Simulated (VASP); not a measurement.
# Cd2BiO2 (P-6m2) in VASP: notebook

Cd2BiO2 is run at these levels: PBE; tasks: single point, relaxation of cell and atoms.

Program: VASP 6.6.1. These are calculated values, not measurements. Logs are shortened: lines on timing, memory, paths and dates and some standing lists are left out, and cuts for length are marked.

## Step 1: The cell of the first run

Symmetry: P-6m2, No. 187, hexagonal system. Conventional cell: a = 4.540 Å, b = 4.540 Å, c = 6.096 Å, α = 90.00°, β = 90.00°, γ = 120.00°. Cd (site symmetry -6m2) has 6 O at 3.04 Å and 2 Bi at 3.05 Å and 6 Cd at 4.02 Å within 4.1 Å. Cd (site symmetry -6m2) has 3 Bi at 2.62 Å and 6 O at 3.02 Å within 3.5 Å. Within 3.5 Å of Bi (site symmetry -6m2) lie 5 Cd at 2.62 to 3.05 Å and 6 O at 3.02 Å. Within 4.0 Å of O (site symmetry 3m) lie 2 O at 3.02 to 3.08 Å and 6 Cd at 3.02 to 3.04 Å and 3 Bi at 3.02 Å.

The cell was generated, and may not be a known phase.

## Step 2: Single point, PBE

INCAR reads:

```
SYSTEM = Cd2BiO2
PREC     = Accurate       ! precision mode
ENCUT    = 520            ! plane-wave cutoff, eV
EDIFF    = 1E-7           ! SCF threshold, eV
ISMEAR   = 0              ! smearing method
SIGMA    = 0.1            ! smearing width, eV
LREAL    = .FALSE.        ! projectors in reciprocal space
LASPH    = .TRUE.         ! aspherical terms in the spheres
NELM     = 80             ! most SCF steps
ALGO     = Normal         ! electronic algorithm
ISIF     = 2              ! what is computed and relaxed
LWAVE    = .FALSE.        ! write WAVECAR
LCHARG   = .FALSE.        ! write CHGCAR
GGA      = PE             ! functional
NBANDS   = 34             ! bands
```

KPOINTS reads:

```
regular mesh
0
G
  12 12 6
  0 0 0
```

POSCAR reads:

```
Cd2BiO2
1.0
    4.5397284379      0.0000000000      0.0000000000
   -2.2698642190      3.9315201535      0.0000000000
    0.0000000000      0.0000000000      6.0964471163
Cd Bi O
2 1 2
Direct
    0.6666666667      0.3333333333      0.5000000000
    0.3333333333      0.6666666667      0.0000000000
    0.6666666667      0.3333333333      0.0000000000
    0.0000000000      0.0000000000      0.7525622468
    0.0000000000      0.0000000000      0.2474377532
```

Potentials or basis: VASP PAW PBE potentials, release 64 (Cd, Bi_d, O).

Started as:

```sh
$ cat potpaw_PBE.64/Cd/POTCAR potpaw_PBE.64/Bi_d/POTCAR potpaw_PBE.64/O/POTCAR > POTCAR
$ mpirun -np 1 vasp_std > vasp.out
```

OUTCAR:

```text
SYSTEM = Cd2BiO2
   PREC = Accurate
   ENCUT = 520
   EDIFF = 1E-7
   ISMEAR = 0
   LREAL = .FALSE.
   LASPH = .TRUE.
   NELM = 80
   ISIF = 2
   GGA = PE

 ion  position               nearest neighbor table
   1  0.667  0.333  0.500-   3 3.05   3 3.05
   2  0.333  0.667  0.000-   3 2.62   3 2.62   3 2.62
   3  0.667  0.333  0.000-   2 2.62   2 2.62   2 2.62   1 3.05   1 3.05
   4  0.000  0.000  0.753-
   5  0.000  0.000  0.247-

  LATTYP: Found a hexagonal cell.
 ALAT       =     4.5397284379
 C/A-ratio  =     1.3429100881

  Lattice vectors:

 A1 = (   4.5397284379,   0.0000000000,   0.0000000000)
 A2 = (  -2.2698642190,   3.9315201535,   0.0000000000)
 A3 = (   0.0000000000,   0.0000000000,   6.0964471163)

Analysis of symmetry for initial positions (statically):
=====================================================================
 Subroutine PRICEL returns:
 Original cell was already a primitive cell.

 Routine SETGRP: Setting up the symmetry group for a
 hexagonal supercell.

 Subroutine GETGRP returns: Found 12 space group operations
 (whereof 12 operations were pure point group operations)
 out of a pool of 24 trial point group operations.

The static configuration has the point symmetry D_3h.

Analysis of symmetry for dynamics (positions and initial velocities):
=====================================================================
 Subroutine PRICEL returns:
 Original cell was already a primitive cell.

 Routine SETGRP: Setting up the symmetry group for a
 hexagonal supercell.

 Subroutine GETGRP returns: Found 12 space group operations
 (whereof 12 operations were pure point group operations)
 out of a pool of 24 trial point group operations.

The dynamic configuration has the point symmetry D_3h.

 Subroutine INISYM returns: Found 12 space group operations
 (whereof 12 operations are pure point group operations),
 and found     1 'primitive' translations

----------------------------------------------------------------------------------------

                                     Primitive cell

  volume of cell :     108.8096

  direct lattice vectors                    reciprocal lattice vectors
     4.539728438  0.000000000  0.000000000     0.220277493  0.127177270  0.000000000
    -2.269864219  3.931520154  0.000000000     0.000000000  0.254354540  0.000000000
     0.000000000  0.000000000  6.096447116     0.000000000  0.000000000  0.164029964

  length of vectors
     4.539728438  4.539728438  6.096447116     0.254354540  0.254354540  0.164029964

  position of ions in fractional coordinates (direct lattice)
     0.666666667  0.333333333  0.500000000
     0.333333333  0.666666667  0.000000000
     0.666666667  0.333333333  0.000000000
     0.000000000  0.000000000  0.752562247
     0.000000000  0.000000000  0.247437753

  ion indices of the primitive-cell ions
   primitive index   ion index
                 1           1
                 2           2
                 3           3
                 4           4
                 5           5

----------------------------------------------------------------------------------------

 KPOINTS: regular mesh

Automatic generation of k-mesh.
 Grid dimensions read from file:
 generate k-points for:   12   12    6

 Generating k-lattice:

  Cartesian coordinates                     Fractional coordinates (reciprocal lattice)
     0.018356458  0.010598106  0.000000000     0.083333333 -0.000000000  0.000000000
     0.000000000  0.021196212  0.000000000     0.000000000  0.083333333  0.000000000
     0.000000000  0.000000000  0.027338327     0.000000000  0.000000000  0.166666667

  Length of vectors
     0.021196212  0.021196212  0.027338327

  Shift w.r.t. Gamma in fractional coordinates (k-lattice)
     0.000000000  0.000000000  0.000000000

 Subroutine IBZKPT returns following result:
 ===========================================

 Found     76 irreducible k-points:

 Following reciprocal coordinates:
            Coordinates               Weight
  0.000000  0.000000  0.000000      1.000000
  0.083333  0.000000  0.000000      6.000000
  0.166667 -0.000000  0.000000      6.000000
  0.250000 -0.000000  0.000000      6.000000
  0.333333 -0.000000  0.000000      6.000000
  0.416667 -0.000000  0.000000      6.000000
[... 16 lines left out ...]
  0.250000 -0.000000  0.166667     12.000000
  0.333333 -0.000000  0.166667     12.000000
 [... further k-points ...]
   k-points           NKPTS =     76   k-points in BZ     NKDIM =     76   number of bands    NBANDS=     34
   number of dos      NEDOS =    301   number of ions     NIONS =      5
   total plane-waves  NPLWV =  62208
   dimension x,y,z NGX =    36 NGY =   36 NGZ =   48
   dimension x,y,z NGXF=    72 NGYF=   72 NGZF=   96
   ions per type =               2   1   2
   NGX,Y,Z   is equivalent  to a cutoff of  13.18, 13.18, 13.09 a.u.
   NGXF,Y,Z  is equivalent  to a cutoff of  26.37, 26.37, 26.18 a.u.
 SYSTEM =  Cd2BiO2
   PREC   = accura    normal or accurate (medium, high low for compatibility)
   ISTART =      0    job   : 0-new  1-cont  2-samecut
   ICHARG =      2    charge: 1-file 2-atom 10-const
   ISPIN  =      1    spin polarized calculation?
   LNONCOLLINEAR =      F non collinear calculations
   LSORBIT =      F    spin-orbit coupling
   LASPH  =      T    aspherical Exc in radial PAW
   ENCUT  =  520.0 eV  38.22 Ry    6.18 a.u.   8.44  8.44 11.34*2*pi/ulx,y,z
   NELM   =     80;   NELMIN=  2; NELMDL= -5     # of ELM steps
   EDIFF  = 0.1E-06   stopping-criterion for ELM
   LREAL  =      F    real-space projection
   EDIFFG = 0.1E-05   stopping-criterion for IOM
   NSW    =      0    number of steps for IOM
   IBRION =     -1    ionic relax: 0-MD 1-quasi-New 2-CG
   NFREE  =      0    steps in history (QN), initial steepest desc. (CG)
   ISIF   =      2    stress and relaxation
   ISYM   =      2    0-nonsym 1-usesym 2-fastsym
   POTIM  = 0.5000    time-step for ionic-motion
   TEBEG  =    0.0;   TEEND  =   0.0 temperature during run
   PSTRESS=    0.0 pullay stress
   NELECT =      51.0000    total number of electrons
   NUPDOWN=      -1.0000    fix difference up-down
   EMIN   =  10.00;   EMAX   =-10.00  energy-range for DOS
   EFERMI =   0.00;   METHOD = LEGACY
   ISMEAR =     0;   SIGMA  =   0.10  broadening in eV -4-tet -1-fermi 0-gaus
   EFERMI_NEDOS =   21; number of points for ismear=-14 and -15
   IALGO  =     38    algorithm
   IMIX   =      4    mixing-type and parameters
     AMIX     =   0.40;   BMIX     =  1.00
     AMIX_MAG =   1.60;   BMIX_MAG =  1.00
  volume/ion in A,a.u.               =      21.76       146.86
  Fermi-wavevector in a.u.,A,eV,Ry     =   1.271674  2.403116 22.002730  1.617155
  Thomas-Fermi vector in A             =   2.404594
   LORBIT       =      0    0 simple, 1 ext, 2 COOP (PROOUT), +10 PAW based schemes
   GGA     = PE    functional components
   LHFCALC =     F    Hartree Fock is set to
   AEXX    =    0.0000 exact exchange contribution
   IVDW    =     0    specifies the selected vdW correction
   LEPSILON=     F    determine dielectric tensor
   LRPA    =     F    only Hartree local field effects (RPA)
 non-spin polarized calculation
 Gauss-broadening in eV      SIGMA  =   0.10
  energy-cutoff  :      520.00
  volume of cell :      108.81
 maximum number of plane-waves:      2969
 NGX is ok and might be reduce to    36

 number of electron      50.9999991 magnetization

 Free energy of the ion-electron system (eV)
  ---------------------------------------------------
  ext. energy  EPLUGINS =         0.00000000
  ---------------------------------------------------
  free energy    TOTEN  =       -12.65585150 eV

  energy without entropy =      -12.63858039  energy(sigma->0) =      -12.64721594

 E-fermi :   2.2497     XC(G=0):  -9.6584

 val. band max:        2.2369858354   @ k =   0.2500   0.1667   0.3333
 cond. band min:       2.2509858640   @ k =   0.4167   0.0833   0.5000
 fundamental gap:      0.0140000286
 Fermi energy:         2.2497086243

 k-point     1 :       0.0000    0.0000    0.0000
  band No.  band energies     occupation
      1     -20.9484      2.00000
      2     -20.9372      2.00000
      3     -20.9372      2.00000
      4     -20.8672      2.00000
      5     -20.8672      2.00000
      6     -13.8893      2.00000
[... 26 lines left out ...]
     33       9.8347      0.00000
     34       9.8347      0.00000

 k-point     2 :       0.0833    0.0000    0.0000
  band No.  band energies     occupation
      1     -20.9481      2.00000
      2     -20.9380      2.00000
      3     -20.9373      2.00000
      4     -20.8674      2.00000
      5     -20.8673      2.00000
      6     -13.8782      2.00000
[... 26 lines left out ...]
     33       9.7806      0.00000
     34      10.0142      0.00000

 k-point     3 :       0.1667   -0.0000    0.0000
  band No.  band energies     occupation
      1     -20.9479      2.00000
      2     -20.9398      2.00000
      3     -20.9377      2.00000
      4     -20.8681      2.00000
      5     -20.8676      2.00000
      6     -13.8472      2.00000
[... 26 lines left out ...]
     33       9.7653      0.00000
     34      10.4168      0.00000
[... 704 lines left out ...]
 k-point    23 :       0.2500   -0.0000    0.1667
  band No.  band energies     occupation
      1     -20.9491      2.00000
      2     -20.9399      2.00000
      3     -20.9383      2.00000
      4     -20.8691      2.00000
      5     -20.8680      2.00000
      6     -13.7839      2.00000
[... 26 lines left out ...]
     33      10.1461      0.00000
     34      10.8000      0.00000

 k-point    24 :       0.3333   -0.0000    0.1667
  band No.  band energies     occupation
      1     -20.9523      2.00000
      2     -20.9389      2.00000
      3     -20.9389      2.00000
      4     -20.8701      2.00000
      5     -20.8685      2.00000
      6     -13.7420      2.00000
[... 26 lines left out ...]
     33      10.9225      0.00000
     34      11.2768      0.00000

 [... further k-points ...]

------------------------ aborting loop because EDIFF is reached ----------------------------------------

  FORCE on cell =-STRESS in cart. coord.  units (eV):
  Direction    XX          YY          ZZ          XY          YZ          ZX
  --------------------------------------------------------------------------------------
  -------------------------------------------------------------------------------------
  Total        0.2057711      0.2057711      0.0363314     -0.0000000      0.0000000     -0.0000000
  in kB        3.0298956      3.0298956      0.5349646     -0.0000000      0.0000000     -0.0000000
  external PRESSURE =       2.1982519 kB  Pullay stress =       0.0000000 kB

 VOLUME and BASIS-vectors are now :
 -----------------------------------------------------------------------------
  energy-cutoff  :      520.00
  volume of cell :      108.81
      direct lattice vectors                 reciprocal lattice vectors
     4.539728438  0.000000000  0.000000000     0.220277493  0.127177270  0.000000000
    -2.269864219  3.931520154  0.000000000     0.000000000  0.254354540  0.000000000
     0.000000000  0.000000000  6.096447116     0.000000000  0.000000000  0.164029964

 POSITION                                       TOTAL-FORCE (eV/Angst)
 -----------------------------------------------------------------------------------
      2.26986      1.31051      3.04822        -0.000000     -0.000000      0.000000
     -0.00000      2.62101      0.00000         0.000000     -0.000000      0.000000
      2.26986      1.31051      0.00000        -0.000000     -0.000000      0.000000
      0.00000      0.00000      4.58796         0.000000      0.000000     -0.011060
      0.00000      0.00000      1.50849         0.000000     -0.000000      0.011060
 -----------------------------------------------------------------------------------
    total drift:                               -0.000001      0.000000      0.000000

  FREE ENERGIE OF THE ION-ELECTRON SYSTEM (eV)
  ---------------------------------------------------
  free  energy   TOTEN  =       -12.6558514977 eV

  energy  without entropy=      -12.6385803873  energy(sigma->0) =      -12.64721594
```

It took 2.3 min on 1 thread of AMD EPYC 9R45 (Zen 5), shared host; peak memory 0.38 GiB.

What came out:

* Free energy: -12.6559 eV
* Pressure: 0.2 GPa
* Largest force: 0.011 eV/Å
* Band gap on the k mesh: zero (an odd number of electrons rules out a gap without spin polarisation)

Forces in eV/Å, atoms in the order of the input:
```
Cd   0.000  0.000  0.000
Cd   0.000  0.000  0.000
Bi   0.000  0.000  0.000
O    0.000  0.000 -0.011
O    0.000  0.000  0.011
```

Levels at points of the mesh, in eV from the Fermi level:
```tsv
k point	band 23	band 24	band 25	band 26	band 27	band 28	band 29	band 30
(0.00, 0.00, 0.00)	-1.20	-1.20	-0.15	0.05	0.41	0.41	1.75	6.45
(0.50, 0.00, 0.00)	-1.61	-1.21	-0.13	0.50	0.92	0.93	4.03	4.22
(0.00, 0.00, 0.50)	-1.39	-1.20	-1.18	0.51	0.51	1.58	3.50	4.93
(0.50, 0.00, 0.50)	-1.20	-1.16	-0.37	-0.06	1.02	2.65	3.67	4.65
```

Caveat: spin-orbit coupling is left out, which moves the levels of the heavy elements.

## Step 3: Relaxation of cell and atoms, PBE

INCAR reads:

```
  ALGO = Normal
  EDIFF = 1E-7
  EDIFFG = -0.04
  ENCUT = 600
  GGA = PE
  IBRION = 2
  ISIF = 3
  ISMEAR = 0
  LASPH = True
  LCHARG = False
  LREAL = False
  LWAVE = False
  NELM = 60
  NSW = 90
  PREC = Accurate
  SIGMA = 0.1
```

KPOINTS reads:

```
k-points
0
Gamma
  6 6 4
```

POSCAR reads:

```
Cd2BiO2
1.0
    4.5195347949      0.0000000000      0.0000000000
   -2.2597673974      3.9140319457      0.0000000000
    0.0000000000      0.0000000000      6.1398668211
Cd Bi O
2 1 2
Direct
    0.6666666667      0.3333333333      0.5000000000
    0.3333333333      0.6666666667      0.0000000000
    0.6666666667      0.3333333333      0.0000000000
    0.0000000000      0.0000000000      0.7497361800
    0.0000000000      0.0000000000      0.2502638200
```

Potentials or basis: VASP PAW PBE potentials, release 64 (Cd, Bi_d, O).

Started as:

```sh
$ cat potpaw_PBE.64/Cd/POTCAR potpaw_PBE.64/Bi_d/POTCAR potpaw_PBE.64/O/POTCAR > POTCAR
$ mpirun -np 1 vasp_std > vasp.out
```

Run time: 1.8 min. Hardware: 1 thread of AMD EPYC 9R45 (Zen 5), shared host; peak memory 0.27 GiB.

It converged, with:

```yaml
Free_energy: -12.6639 eV
Relaxed_volume: 21.79 Å³/atom
Relaxed_cell: a = 4.540 Å, b = 4.540 Å, c = 6.104 Å, α = 90.00°, β = 90.00°, γ = 120.00°
Space_group_after_relaxing_to_0.1_Å: P-6m2 (No. 187)
Energy_gained_by_relaxing: 0.6 meV/atom
Ionic_steps: 4
Pressure_after_relaxing: -0.1 GPa
Largest_force_after_relaxing: 0.022 eV/Å
Band_gap_on_the_k_mesh: zero (an odd number of electrons rules out a gap without spin polarisation)
```

Forces on the atoms (eV/Å):
```
Cd   0.000  0.000  0.000
Cd   0.000  0.000  0.000
Bi   0.000  0.000  0.000
O    0.000  0.000  0.022
O    0.000  0.000 -0.022
```

The path:
```tsv
step	energy change (eV)	largest force (eV/Å)	pressure (GPa)	volume (Å³)
1	0.0000	0.0213	0.26	108.61
2	-0.0023	0.0279	-0.11	109.17
3	-0.0024	0.0291	-0.18	109.28
4	-0.0028	0.0224	-0.05	108.97
```

Final structure:
```cif
data_structure
_symmetry_space_group_name_H-M 'P 1'
_symmetry_Int_Tables_number 1
_cell_length_a 4.5401
_cell_length_b 4.5401
_cell_length_c 6.1041
_cell_angle_alpha 90.000
_cell_angle_beta 90.000
_cell_angle_gamma 120.000
_cell_volume 108.97
loop_
_atom_site_label
_atom_site_type_symbol
_atom_site_fract_x
_atom_site_fract_y
_atom_site_fract_z
_atom_site_occupancy
Cd1 Cd 0.66667 0.33333 0.50000 1
Cd2 Cd 0.33333 0.66667 0.00000 1
Bi1 Bi 0.66667 0.33333 0.00000 1
O1 O 0.00000 0.00000 0.75020 1
O2 O 0.00000 0.00000 0.24980 1
```

Levels at points of the mesh, in eV from the Fermi level:
| k point | band 23 | band 24 | band 25 | band 26 | band 27 | band 28 |
| --- | --- | --- | --- | --- | --- | --- |
| (0.00, 0.00, 0.00) | -1.21 | -1.21 | -0.16 | 0.03 | 0.37 | 0.37 |
| (0.50, 0.00, 0.00) | -1.66 | -1.22 | -0.15 | 0.48 | 0.85 | 0.93 |
| (0.00, 0.00, 0.50) | -1.41 | -1.25 | -1.16 | 0.47 | 0.47 | 1.54 |
| (0.50, 0.00, 0.50) | -1.24 | -1.16 | -0.39 | -0.08 | 0.95 | 2.65 |

Caveat: spin-orbit coupling is left out, which moves the levels of the heavy elements.

The gap in the log of VASP goes by the Fermi energy; the results here count the filled bands.